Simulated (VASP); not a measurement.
# YSi2 (P1) in VASP: further runs

The runs below take YSi2 through single point, with LDA.

Program: VASP 6.6.1. These are calculated values, not measurements. Logs are shortened: lines on timing, memory, paths and dates and some standing lists are left out, and cuts for length are marked.

## 1. The cell of the first run

The typed cell holds 3 atoms: a = 3.850 Å, b = 3.850 Å, c = 4.140 Å, α = 90.00°, β = 90.00°, γ = 120.00°.

## 2. Single point, LDA

Contents of INCAR:

```
SYSTEM = YSi2
PREC = Accurate
ENCUT = 520
EDIFF = 1E-6
ISMEAR = 1
SIGMA = 0.1
LREAL = .FALSE.
LASPH = .TRUE.
NELM = 100
ALGO = Normal
ISIF = 2
LWAVE = .FALSE.
LCHARG = .FALSE.
NBANDS = 16
```

Contents of KPOINTS:

```
Automatic mesh
0
G
  6 6 5
  0 0 0
```

Contents of POSCAR:

```
YSi2
1.0
    3.8500000000      0.0000000000      0.0000000000
   -1.9250000000      3.3342000000      0.0000000000
    0.0000000000      0.0000000000      4.1400000000
Y Si
1 2
Direct
    0.9952300000      0.9995800000      0.9999400000
    0.3346200000      0.6846300000      0.5158100000
    0.6585000000      0.3270400000      0.4952000000
```

Potentials or basis: VASP PAW LDA potentials, release 64 (Y_sv, Si).

On the command line:

```sh
$ cat potpaw_LDA.64/Y_sv/POTCAR potpaw_LDA.64/Si/POTCAR > POTCAR
$ mpirun -np 1 vasp_std > vasp.out
```

OUTCAR:

```text
SYSTEM = YSi2
   PREC = Accurate
   ENCUT = 520
   EDIFF = 1E-6
   ISMEAR = 1
   LREAL = .FALSE.
   LASPH = .TRUE.
   NELM = 100
   ISIF = 2

 ion  position               nearest neighbor table
   1  0.995  1.000  1.000-   2 2.96   2 2.98   3 3.02   3 3.02   3 3.04   2 3.04   3 3.04   3 3.04
                             2 3.05   3 3.07   2 3.07   2 3.13
   2  0.335  0.685  0.516-   3 2.14   3 2.26   3 2.27   1 2.96   1 2.98   1 3.04   1 3.05   1 3.07
                             1 3.13
   3  0.658  0.327  0.495-   2 2.14   2 2.26   2 2.27   1 3.02   1 3.02   1 3.04   1 3.04   1 3.04
                             1 3.07

  LATTYP: Found a hexagonal cell.
 ALAT       =     3.8500000000
 C/A-ratio  =     1.0753246753

  Lattice vectors:

 A1 = (   3.8500000000,   0.0000000000,   0.0000000000)
 A2 = (  -1.9250000000,   3.3342000000,   0.0000000000)
 A3 = (   0.0000000000,   0.0000000000,   4.1400000000)

Analysis of symmetry for initial positions (statically):
=====================================================================
 Subroutine PRICEL returns:
 Original cell was already a primitive cell.

 Routine SETGRP: Setting up the symmetry group for a
 hexagonal supercell.

 Subroutine GETGRP returns: Found  1 space group operations
 (whereof  1 operations were pure point group operations)
 out of a pool of 24 trial point group operations.

The static configuration has the point symmetry C_1 .

Analysis of symmetry for dynamics (positions and initial velocities):
=====================================================================
 Subroutine PRICEL returns:
 Original cell was already a primitive cell.

 Routine SETGRP: Setting up the symmetry group for a
 hexagonal supercell.

 Subroutine GETGRP returns: Found  1 space group operations
 (whereof  1 operations were pure point group operations)
 out of a pool of 24 trial point group operations.

The dynamic configuration has the point symmetry C_1 .

 Subroutine INISYM returns: Found  1 space group operations
 (whereof  1 operations are pure point group operations),
 and found     1 'primitive' translations

----------------------------------------------------------------------------------------

                                     Primitive cell

  volume of cell :      53.1438

  direct lattice vectors                    reciprocal lattice vectors
     3.850000000  0.000000000  0.000000000     0.259740260  0.149961010  0.000000000
    -1.925000000  3.334200000  0.000000000     0.000000000  0.299922020  0.000000000
     0.000000000  0.000000000  4.140000000     0.000000000  0.000000000  0.241545894

  length of vectors
     3.850000000  3.850001901  4.140000000     0.299922168  0.299922020  0.241545894

  position of ions in fractional coordinates (direct lattice)
     0.995230000  0.999580000  0.999940000
     0.334620000  0.684630000  0.515810000
     0.658500000  0.327040000  0.495200000

  ion indices of the primitive-cell ions
   primitive index   ion index
                 1           1
                 2           2
                 3           3

----------------------------------------------------------------------------------------

 KPOINTS: Automatic mesh

Automatic generation of k-mesh.
 Grid dimensions read from file:
 generate k-points for:    6    6    5

 Generating k-lattice:

  Cartesian coordinates                     Fractional coordinates (reciprocal lattice)
     0.043290043  0.024993502  0.000000000     0.166666667  0.000000000  0.000000000
     0.000000000  0.049987003  0.000000000     0.000000000  0.166666667  0.000000000
     0.000000000  0.000000000  0.048309179     0.000000000  0.000000000  0.200000000

  Length of vectors
     0.049987028  0.049987003  0.048309179

  Shift w.r.t. Gamma in fractional coordinates (k-lattice)
     0.000000000  0.000000000  0.000000000

 Subroutine IBZKPT returns following result:
 ===========================================

 Found     92 irreducible k-points:

 Following reciprocal coordinates:
            Coordinates               Weight
  0.000000  0.000000  0.000000      1.000000
  0.166667  0.000000  0.000000      2.000000
  0.000000  0.166667  0.000000      2.000000
 -0.166667  0.166667  0.000000      2.000000
  0.333333  0.000000  0.000000      2.000000
  0.000000  0.333333  0.000000      2.000000
[... 16 lines left out ...]
  0.000000  0.166667  0.200000      2.000000
 -0.166667  0.166667  0.200000      2.000000
 [... further k-points ...]
   k-points           NKPTS =     92   k-points in BZ     NKDIM =     92   number of bands    NBANDS=     16
   number of dos      NEDOS =    301   number of ions     NIONS =      3
   total plane-waves  NPLWV =  28800
   dimension x,y,z NGX =    30 NGY =   30 NGZ =   32
   dimension x,y,z NGXF=    60 NGYF=   60 NGZF=   64
   ions per type =               1   2
   NGX,Y,Z   is equivalent  to a cutoff of  12.95, 12.95, 12.85 a.u.
   NGXF,Y,Z  is equivalent  to a cutoff of  25.91, 25.91, 25.70 a.u.
 SYSTEM =  YSi2
   PREC   = accura    normal or accurate (medium, high low for compatibility)
   ISTART =      0    job   : 0-new  1-cont  2-samecut
   ICHARG =      2    charge: 1-file 2-atom 10-const
   ISPIN  =      1    spin polarized calculation?
   LNONCOLLINEAR =      F non collinear calculations
   LSORBIT =      F    spin-orbit coupling
   LASPH  =      T    aspherical Exc in radial PAW
   ENCUT  =  520.0 eV  38.22 Ry    6.18 a.u.   7.16  7.16  7.70*2*pi/ulx,y,z
   NELM   =    100;   NELMIN=  2; NELMDL= -5     # of ELM steps
   EDIFF  = 0.1E-05   stopping-criterion for ELM
   LREAL  =      F    real-space projection
   EDIFFG = 0.1E-04   stopping-criterion for IOM
   NSW    =      0    number of steps for IOM
   IBRION =     -1    ionic relax: 0-MD 1-quasi-New 2-CG
   NFREE  =      0    steps in history (QN), initial steepest desc. (CG)
   ISIF   =      2    stress and relaxation
   ISYM   =      2    0-nonsym 1-usesym 2-fastsym
   POTIM  = 0.5000    time-step for ionic-motion
   TEBEG  =    0.0;   TEEND  =   0.0 temperature during run
   PSTRESS=    0.0 pullay stress
   NELECT =      19.0000    total number of electrons
   NUPDOWN=      -1.0000    fix difference up-down
   EMIN   =  10.00;   EMAX   =-10.00  energy-range for DOS
   EFERMI =   0.00;   METHOD = LEGACY
   ISMEAR =     1;   SIGMA  =   0.10  broadening in eV -4-tet -1-fermi 0-gaus
   EFERMI_NEDOS =   21; number of points for ismear=-14 and -15
   IALGO  =     38    algorithm
   IMIX   =      4    mixing-type and parameters
     AMIX     =   0.40;   BMIX     =  1.00
     AMIX_MAG =   1.60;   BMIX_MAG =  1.00
  volume/ion in A,a.u.               =      17.71       119.54
  Fermi-wavevector in a.u.,A,eV,Ry     =   1.161917  2.195705 18.368562  1.350051
  Thomas-Fermi vector in A             =   2.298484
   LORBIT       =      0    0 simple, 1 ext, 2 COOP (PROOUT), +10 PAW based schemes
   GGA     = CA    functional components
   LHFCALC =     F    Hartree Fock is set to
   AEXX    =    0.0000 exact exchange contribution
   IVDW    =     0    specifies the selected vdW correction
   LEPSILON=     F    determine dielectric tensor
   LRPA    =     F    only Hartree local field effects (RPA)
 non-spin polarized calculation
 Methfessel and Paxton  Order N= 1 SIGMA  =   0.10
  energy-cutoff  :      520.00
  volume of cell :       53.14
 maximum number of plane-waves:      1443
 NGX is ok and might be reduce to    30
   NGX = 15   NGY = 15   NGZ = 15

 number of electron      19.0000000 magnetization

 Free energy of the ion-electron system (eV)
  ---------------------------------------------------
  ext. energy  EPLUGINS =         0.00000000
  ---------------------------------------------------
  free energy    TOTEN  =       -20.52942968 eV

  energy without entropy =      -20.52886721  energy(sigma->0) =      -20.52924219

 E-fermi :   7.8846     XC(G=0): -11.0161

 val. band max:        7.8841342247   @ k =   0.5000   0.1667  -0.2000
 cond. band min:       7.8880370796   @ k =  -0.3333   0.5000  -0.2000
 fundamental gap:      0.0039028549
 Fermi energy:         7.8846316436

 k-point     1 :       0.0000    0.0000    0.0000
  band No.  band energies     occupation
      1     -34.6085      2.00000
      2     -14.8551      2.00000
      3     -14.6798      2.00000
      4     -14.6670      2.00000
      5      -5.1044      2.00000
      6       4.1760      2.00000
[... 8 lines left out ...]
     15      10.9809      0.00000
     16      11.1393      0.00000

 k-point     2 :       0.1667    0.0000    0.0000
  band No.  band energies     occupation
      1     -34.6034      2.00000
      2     -14.8424      2.00000
      3     -14.7527      2.00000
      4     -14.6867      2.00000
      5      -4.7194      2.00000
      6       2.7487      2.00000
[... 8 lines left out ...]
     15      10.8913      0.00000
     16      11.8751      0.00000

 k-point     3 :       0.0000    0.1667    0.0000
  band No.  band energies     occupation
      1     -34.6034      2.00000
      2     -14.8427      2.00000
      3     -14.7422      2.00000
      4     -14.6960      2.00000
      5      -4.7182      2.00000
      6       2.5559      2.00000
[... 8 lines left out ...]
     15      10.8181      0.00000
     16      11.9093      0.00000

 k-point     4 :      -0.1667    0.1667    0.0000
  band No.  band energies     occupation
      1     -34.6034      2.00000
      2     -14.8424      2.00000
      3     -14.7539      2.00000
      4     -14.6856      2.00000
      5      -4.7198      2.00000
      6       2.7910      2.00000
[... 8 lines left out ...]
     15      10.9120      0.00000
     16      11.8703      0.00000
[... 324 lines left out ...]
 k-point    22 :       0.1667    0.0000    0.2000
  band No.  band energies     occupation
      1     -34.6017      2.00000
      2     -14.8979      2.00000
      3     -14.7457      2.00000
      4     -14.6825      2.00000
      5      -4.4724      2.00000
      6       2.8449      2.00000
[... 8 lines left out ...]
     15      11.0038      0.00000
     16      11.8509      0.00000

 k-point    23 :       0.0000    0.1667    0.2000
  band No.  band energies     occupation
      1     -34.6017      2.00000
      2     -14.8983      2.00000
      3     -14.7355      2.00000
      4     -14.6917      2.00000
      5      -4.4658      2.00000
      6       2.6170      2.00000
[... 8 lines left out ...]
     15      11.0484      0.00000
     16      11.7781      0.00000

 k-point    24 :      -0.1667    0.1667    0.2000
  band No.  band energies     occupation
      1     -34.6017      2.00000
      2     -14.8979      2.00000
      3     -14.7469      2.00000
      4     -14.6815      2.00000
      5      -4.4734      2.00000
      6       2.8824      2.00000
[... 8 lines left out ...]
     15      10.9909      0.00000
     16      11.8710      0.00000

 [... further k-points ...]

------------------------ aborting loop because EDIFF is reached ----------------------------------------

  FORCE on cell =-STRESS in cart. coord.  units (eV):
  Direction    XX          YY          ZZ          XY          YZ          ZX
  --------------------------------------------------------------------------------------
  -------------------------------------------------------------------------------------
  Total        2.1619013      4.7308056     -1.3369357      0.1282984     -0.0261981     -0.0087383
  in kB       65.1769055    142.6241156    -40.3058783      3.8679342     -0.7898203     -0.2634416
  external PRESSURE =      55.8317143 kB  Pullay stress =       0.0000000 kB

 VOLUME and BASIS-vectors are now :
 -----------------------------------------------------------------------------
  energy-cutoff  :      520.00
  volume of cell :       53.14
      direct lattice vectors                 reciprocal lattice vectors
     3.850000000  0.000000000  0.000000000     0.259740260  0.149961010  0.000000000
    -1.925000000  3.334200000  0.000000000     0.000000000  0.299922020  0.000000000
     0.000000000  0.000000000  4.140000000     0.000000000  0.000000000  0.241545894

 POSITION                                       TOTAL-FORCE (eV/Angst)
 -----------------------------------------------------------------------------------
      1.90744      3.33280      4.13975        -0.031237      0.076609      0.223096
     -0.02963      2.28269      2.13545         0.138877     -1.361548     -0.075947
      1.90567      1.09042      2.05013        -0.107640      1.284939     -0.147150
 -----------------------------------------------------------------------------------
    total drift:                                0.000007     -0.000009     -0.000140

  FREE ENERGIE OF THE ION-ELECTRON SYSTEM (eV)
  ---------------------------------------------------
  free  energy   TOTEN  =       -20.5294296797 eV

  energy  without entropy=      -20.5288672144  energy(sigma->0) =      -20.52924219
```

Wall time 92 s (1 thread of Intel Xeon 8259CL, shared host); peak memory 0.23 GiB.

What came out:

```
Free energy            : -20.5294 eV
Pressure               : 5.6 GPa
Largest force          : 1.371 eV/Å
Band gap on the k mesh : zero (an odd number of electrons rules out a gap without spin polarisation)
```

Forces in eV/Å, atoms in the order of the input:
```
Y   -0.031  0.077  0.223
Si   0.139 -1.362 -0.076
Si  -0.108  1.285 -0.147
```

Levels at points of the mesh, in eV from the Fermi level:
```tsv
k point	band 7	band 8	band 9	band 10	band 11	band 12
(0.00, 0.00, 0.00)	-3.25	-3.24	-2.13	-0.13	0.78	1.35
(0.50, 0.00, 0.00)	-4.28	-3.50	-2.84	0.34	1.10	2.03
(0.00, 0.50, 0.00)	-4.11	-3.30	-2.71	-0.05	1.05	1.92
(0.50, 0.50, 0.00)	-4.31	-3.53	-2.86	0.41	1.10	2.06
```

Caveat: the cell stands under pressure; forces of over 1 eV/Å act on the atoms, so gaps and moduli don't describe the material at rest.

(Continued in part 2 of 2.)
